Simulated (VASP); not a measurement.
# FePt (P4/mmm) in VASP: single point with PBE

Aim: the single point of FePt with PBE.

Program: VASP 6.6.1. These are calculated values, not measurements. Logs are shortened: lines on timing, memory, paths and dates and some standing lists are left out, and cuts for length are marked.

## (1) The cell of the first run

Symmetry: P4/mmm, No. 123, tetragonal system. Conventional cell: a = 2.728 Å, b = 2.728 Å, c = 3.737 Å, α = 90.00°, β = 90.00°, γ = 90.00°. Within 3.5 Å of Fe (site symmetry 4/mmm) lie 8 Pt at 2.69 Å and 4 Fe at 2.73 Å. Pt (site symmetry 4/mmm) has 8 Fe at 2.69 Å and 4 Pt at 2.73 Å within 3.5 Å.

## (2) Single point, PBE, collinear spin, ferrimagnetic start

The input, INCAR:

```
SYSTEM = FePt
PREC = Accurate
ENCUT = 600
EDIFF = 1E-6
ISMEAR = 0
SIGMA = 0.1
LREAL = .FALSE.
LASPH = .TRUE.
NELM = 200
ALGO = Normal
ISIF = 2
LWAVE = .FALSE.
LCHARG = .FALSE.
ISPIN = 2
MAGMOM = 4 -1
LORBIT = 11
LMAXMIX = 4
GGA = PE
NBANDS = 20
GGA_COMPAT = .FALSE.
```

The input, KPOINTS:

```
Automatic mesh
0
G
  6 6 6
  0 0 0
```

The input, POSCAR:

```
FePt
1.0
    2.7280039800      0.0000000000      0.0000000000
    0.0000000000      2.7280039800      0.0000000000
    0.0000000000      0.0000000000      3.7373561900
Fe Pt
1 1
Direct
    0.0000000000      0.0000000000      0.0000000000
    0.5000000000      0.5000000000      0.5000000000
```

Potentials or basis: VASP PAW PBE potentials, release 64 (Fe, Pt).

On the command line:

```sh
> cat potpaw_PBE.64/Fe/POTCAR potpaw_PBE.64/Pt/POTCAR > POTCAR
> mpirun -np 1 vasp_std > vasp.out
```

OUTCAR:

```text
SYSTEM = FePt
   PREC = Accurate
   ENCUT = 600
   EDIFF = 1E-6
   ISMEAR = 0
   LREAL = .FALSE.
   LASPH = .TRUE.
   NELM = 200
   ISIF = 2
   ISPIN = 2
   LORBIT = 11
   GGA = PE

 ion  position               nearest neighbor table
   1  0.000  0.000  0.000-   2 2.69   2 2.69   2 2.69   2 2.69   2 2.69   2 2.69   2 2.69   2 2.69

   2  0.500  0.500  0.500-   1 2.69   1 2.69   1 2.69   1 2.69   1 2.69   1 2.69   1 2.69   1 2.69

  LATTYP: Found a simple tetragonal cell.
 ALAT       =     2.7280039800
 C/A-ratio  =     1.3699966046

  Lattice vectors:

 A1 = (   2.7280039800,   0.0000000000,   0.0000000000)
 A2 = (   0.0000000000,   2.7280039800,   0.0000000000)
 A3 = (   0.0000000000,   0.0000000000,   3.7373561900)

Analysis of symmetry for initial positions (statically):
=====================================================================
 Subroutine PRICEL returns:
 Original cell was already a primitive cell.

 Routine SETGRP: Setting up the symmetry group for a
 simple tetragonal supercell.

 Subroutine GETGRP returns: Found 16 space group operations
 (whereof 16 operations were pure point group operations)
 out of a pool of 16 trial point group operations.

The static configuration has the point symmetry D_4h.

Analysis of symmetry for dynamics (positions and initial velocities):
=====================================================================
 Subroutine PRICEL returns:
 Original cell was already a primitive cell.

 Routine SETGRP: Setting up the symmetry group for a
 simple tetragonal supercell.

 Subroutine GETGRP returns: Found 16 space group operations
 (whereof 16 operations were pure point group operations)
 out of a pool of 16 trial point group operations.

The dynamic configuration has the point symmetry D_4h.

Analysis of structural, dynamic, and magnetic symmetry:
=====================================================================
 Subroutine PRICEL returns:
 Original cell was already a primitive cell.

 Routine SETGRP: Setting up the symmetry group for a
 simple tetragonal supercell.

 Subroutine GETGRP returns: Found 16 space group operations
 (whereof 16 operations were pure point group operations)
 out of a pool of 16 trial point group operations.

The overall configuration has the point symmetry D_4h.

 Subroutine INISYM returns: Found 16 space group operations
 (whereof 16 operations are pure point group operations),
 and found     1 'primitive' translations

----------------------------------------------------------------------------------------

                                     Primitive cell
[... 109 lines left out ...]
   IMIX   =      4    mixing-type and parameters
     AMIX     =   0.40;   BMIX     =  1.00
     AMIX_MAG =   1.60;   BMIX_MAG =  1.00
  volume/ion in A,a.u.               =      13.91        93.85
  Fermi-wavevector in a.u.,A,eV,Ry     =   1.416057  2.675960 27.282652  2.005218
  Thomas-Fermi vector in A             =   2.537431
   LORBIT       =     11    0 simple, 1 ext, 2 COOP (PROOUT), +10 PAW based schemes
   GGA     = PE    functional components
   LHFCALC =     F    Hartree Fock is set to
   AEXX    =    0.0000 exact exchange contribution
   IVDW    =     0    specifies the selected vdW correction
   LEPSILON=     F    determine dielectric tensor
   LRPA    =     F    only Hartree local field effects (RPA)
 spin polarized calculation
 Gauss-broadening in eV      SIGMA  =   0.10
  energy-cutoff  :      600.00
  volume of cell :       27.81
 maximum number of plane-waves:       942
 NGX is ok and might be reduce to    24

 number of electron      18.0000001 magnetization       3.3264781

 Free energy of the ion-electron system (eV)
  ---------------------------------------------------
  ext. energy  EPLUGINS =         0.00000000
  ---------------------------------------------------
  free energy    TOTEN  =       -14.83554838 eV

  energy without entropy =      -14.82603363  energy(sigma->0) =      -14.83079100

 E-fermi :   8.5664     XC(G=0): -13.0116

 val. band max:        8.5326973977   @ k =   0.5000   0.1667   0.5000
 cond. band min:       8.5741343870   @ k =   0.3333   0.1667   0.5000
 fundamental gap:      0.0414369893
 Fermi energy:         8.5664377963

 spin component 1

 k-point     1 :       0.0000    0.0000    0.0000
  band No.  band energies     occupation
      1      -0.9420      1.00000
      2       2.2958      1.00000
      3       2.4741      1.00000
      4       5.1555      1.00000
      5       5.1555      1.00000
      6       5.6815      1.00000
[... 541 lines left out ...]
     19      28.8682      0.00000
     20      29.2325      0.00000

 [... further k-points ...]

 spin component 2

 k-point     1 :       0.0000    0.0000    0.0000
  band No.  band energies     occupation
      1      -0.7956      1.00000
      2       2.8676      1.00000
      3       2.8774      1.00000
      4       6.2709      1.00000
      5       6.2709      1.00000
      6       7.7949      1.00000
[... 541 lines left out ...]
     19      29.1330      0.00000
     20      29.4785      0.00000

 [... further k-points ...]
[... 5 lines left out ...]
  --------------------------------------------------------------------------------------
  -------------------------------------------------------------------------------------
  Total        0.0670066      0.0670066      0.5401759      0.0000000      0.0000000     -0.0000000
  in kB        3.8598765      3.8598765     31.1165394      0.0000000      0.0000000     -0.0000000
  external PRESSURE =      12.9454308 kB  Pullay stress =       0.0000000 kB

 VOLUME and BASIS-vectors are now :
 -----------------------------------------------------------------------------
  energy-cutoff  :      600.00
  volume of cell :       27.81
      direct lattice vectors                 reciprocal lattice vectors
     2.728003980  0.000000000  0.000000000     0.366568380  0.000000000  0.000000000
     0.000000000  2.728003980  0.000000000     0.000000000  0.366568380  0.000000000
     0.000000000  0.000000000  3.737356190     0.000000000  0.000000000  0.267568824

 POSITION                                       TOTAL-FORCE (eV/Angst)
 -----------------------------------------------------------------------------------
      0.00000      0.00000      0.00000         0.000000      0.000000      0.000000
      1.36400      1.36400      1.86868         0.000000      0.000000      0.000000
 -----------------------------------------------------------------------------------
    total drift:                                0.000000      0.000000     -0.000000

  FREE ENERGIE OF THE ION-ELECTRON SYSTEM (eV)
  ---------------------------------------------------
  free  energy   TOTEN  =       -14.8355483767 eV

  energy  without entropy=      -14.8260336252  energy(sigma->0) =      -14.83079100

 total charge

# of ion       s       p       d       tot
------------------------------------------
    1        0.404   0.447   6.117   6.969
    2        0.714   0.652   8.053   9.419
--------------------------------------------------
tot          1.118   1.100  14.170  16.387

 magnetization (x)

# of ion       s       p       d       tot
------------------------------------------
    1        0.002  -0.003   2.952   2.950
    2       -0.023  -0.062   0.435   0.350
--------------------------------------------------
tot         -0.021  -0.065   3.387   3.301
```

OSZICAR:

```text
N       E                     dE             d eps       ncg     rms          rms(c)
DAV:   1     0.101870090971E+03    0.10187E+03   -0.92408E+03  3400   0.111E+03
DAV:   2    -0.116019936220E+02   -0.11347E+03   -0.99791E+02  3272   0.233E+02
DAV:   3    -0.161281936742E+02   -0.45262E+01   -0.43837E+01  3740   0.516E+01
DAV:   4    -0.161816635376E+02   -0.53470E-01   -0.53434E-01  3608   0.476E+00
DAV:   5    -0.161830353173E+02   -0.13718E-02   -0.13717E-02  3804   0.848E-01    0.169E+01
DAV:   6    -0.175712441558E+02   -0.13882E+01   -0.11918E+01  3604   0.645E+01    0.254E+01
DAV:   7    -0.149438816821E+02    0.26274E+01   -0.89610E+00  4104   0.579E+01    0.753E+00
DAV:   8    -0.148885947849E+02    0.55287E-01   -0.32999E-01  4064   0.694E+00    0.342E+00
DAV:   9    -0.148510618959E+02    0.37533E-01   -0.35636E-02  4540   0.341E+00    0.186E+00
DAV:  10    -0.148358659731E+02    0.15196E-01   -0.23847E-02  4780   0.271E+00    0.364E-01
DAV:  11    -0.148356297522E+02    0.23622E-03   -0.14978E-03  4128   0.357E-01    0.175E-01
DAV:  12    -0.148355521852E+02    0.77567E-04   -0.15735E-04  4428   0.184E-01    0.716E-02
DAV:  13    -0.148355516421E+02    0.54310E-06   -0.21011E-05  4424   0.628E-02    0.287E-02
DAV:  14    -0.148355484230E+02    0.32191E-05   -0.15705E-06  2848   0.228E-02    0.951E-03
DAV:  15    -0.148355483767E+02    0.46255E-07   -0.11905E-06  2416   0.189E-02
   1 F= -.14835548E+02 E0= -.14830791E+02  d E =-.951475E-02  mag=     3.3265
```

Run time: 46 s. Hardware: 1 thread of Intel Xeon 8481C, shared host; peak memory 0.19 GiB.

What came out:

```
Free energy                                           : -14.8355 eV
Pressure                                              : 1.3 GPa
Net moment                                            : 3.33 μB per cell
Site moments                                          : Fe +2.95; Pt +0.35 μB
Valence electrons inside the program's atomic spheres : Fe 6.97; Pt 9.42
```

Levels at points of the mesh, in eV from the Fermi level:
Spin up:
```
           k point  band 8  band 9  band 10  band 11  band 12  band 13  band 14  band 15
(0.00, 0.00, 0.00)   -1.92   -0.51    -0.41    -0.41     2.25     9.64    11.67    11.67
(0.50, 0.00, 0.00)   -2.51   -2.16    -1.59     0.16     2.04    10.40    10.47    12.43
(0.50, 0.50, 0.00)   -0.50   -0.50     0.57     1.65     1.65     7.56     9.96    10.84
(0.00, 0.00, 0.50)   -2.32   -2.11    -2.11    -1.85    -0.81    15.60    15.68    16.15
(0.50, 0.00, 0.50)   -0.86   -0.54    -0.52    -0.46    -0.41     4.66     6.75    16.19
(0.50, 0.50, 0.50)   -1.73   -1.04     0.57     6.83     6.83     7.67     8.34     8.42
```
Spin down:
```csv
k point,band 5,band 6,band 7,band 8,band 9,band 10
"(0.00, 0.00, 0.00)",-2.30,-0.77,-0.72,0.60,1.71,1.71
"(0.50, 0.00, 0.00)",-2.40,-1.32,-1.11,-0.85,0.59,0.76
"(0.50, 0.50, 0.00)",0.95,1.27,1.66,1.73,1.78,1.78
"(0.00, 0.00, 0.50)",-1.85,-1.85,-1.37,-0.54,0.20,0.51
"(0.50, 0.00, 0.50)",-2.17,-0.43,-0.40,-0.35,0.94,1.53
"(0.50, 0.50, 0.50)",-1.46,-1.29,-1.29,0.80,0.96,1.74
```

Caveat: the k points lie up to 0.38 Å⁻¹ apart; spin-orbit coupling is left out, which moves the levels of the heavy elements.
